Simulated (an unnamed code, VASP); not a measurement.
**One calculation of Li2Sc, two programs**

File INCAR:

```
  ALGO = Fast
  EDIFF = 1E-6
  EDIFFG = -0.04
  ENCUT = 600
  GGA = PE
  IBRION = 2
  ISIF = 3
  ISMEAR = 0
  LASPH = T
  LCHARG = F
  LREAL = F
  LWAVE = F
  NELM = 60
  NSW = 90
  PREC = Accurate
  SIGMA = 0.1
```

Contents of KPOINTS:

```
k-points
0
Gamma
  6 6 4
```

Contents of POSCAR:

```
Li2Sc
1.0
    3.5213500112      0.0000000000      0.0000000000
   -1.7606750056      3.0495785653      0.0000000000
    0.0000000000      0.0000000000      3.8021221051
Li Sc
2 1
Direct
    0.3333333333      0.6666666667      0.5000000000
    0.6666666667      0.3333333333      0.5000000000
    0.0000000000      0.0000000000      0.0000000000
```

Input for the unnamed code:

```yaml
crystal:
  lattice:
    - [3.5213500112, 0.0, 0.0]
    - [-1.7606750056, 3.0495785653, 0.0]
    - [0.0, 0.0, 3.8021221051]
  atoms:
    - { symbol: Li, position: [0.3333333333, 0.6666666667, 0.5] }
    - { symbol: Li, position: [0.6666666667, 0.3333333333, 0.5] }
    - { symbol: Sc, position: [0.0, 0.0, 0.0] }
basis:
  ecutwfc: 420
kpoints:
  mp_grid: { grid: [6, 6, 4] }
hamiltonian:
  xc: pbe
scf:
  occupations: { method: gaussian, width: 0.1 }
  lower_state_search: "off"
output:
  forces: true
  stress: true
  eigenvalues: true
relax:
  adjacent_minimum: "off"
  f_tol: 0.04
  max_steps: 70
  cell: { stress_tol: 0.4 }
```

Alike in both runs: task relaxation of cell and atoms; functional PBE; k mesh 6 × 6 × 4; occupations gaussian, width 0.1 eV; no spin polarisation.

```csv
,VASP,unnamed code
version,VASP 6.6.1,unnamed code
potentials or method,"VASP PAW PBE potentials, release 64 (Li_sv, Sc_sv), cutoff 600 eV","scalar-relativistic, plane waves, PAW"
valence electrons in the cell,17,17
```

```csv
,VASP,unnamed code,unnamed code less VASP
"gap on the k mesh at the Fermi level, each at its own relaxed structure (eV)",none,none,-
relaxed volume (Å³/atom),19.27,21.04,+1.766
relaxed cell length with the largest relative difference (Å),4.571,4.953,+0.3823
```

A gap of «none» marks a metal or a gap that the smearing closes. One of these differences is far larger than is usual between the two programs; its cause wasn't traced.

The k mesh is coarse, so the values compare programs but aren't converged. Noted on VASP's run: the cutoff is short for stress, so the pressure is rough; the volume moved by over 15 %.

How long it took:

- unnamed code: 17 s of wall time on 1 thread of an Arm Neoverse V2, started by `dft run input.yaml --threads 1 --pin off --max-ram 2560MiB --backend cpu --events-out ev --progress --plain --runs-dir out`.

Each run was timed once on a shared host, so it is rough. The unnamed code's time covers its whole relaxation, of 18 steps. The unnamed code was a development build.
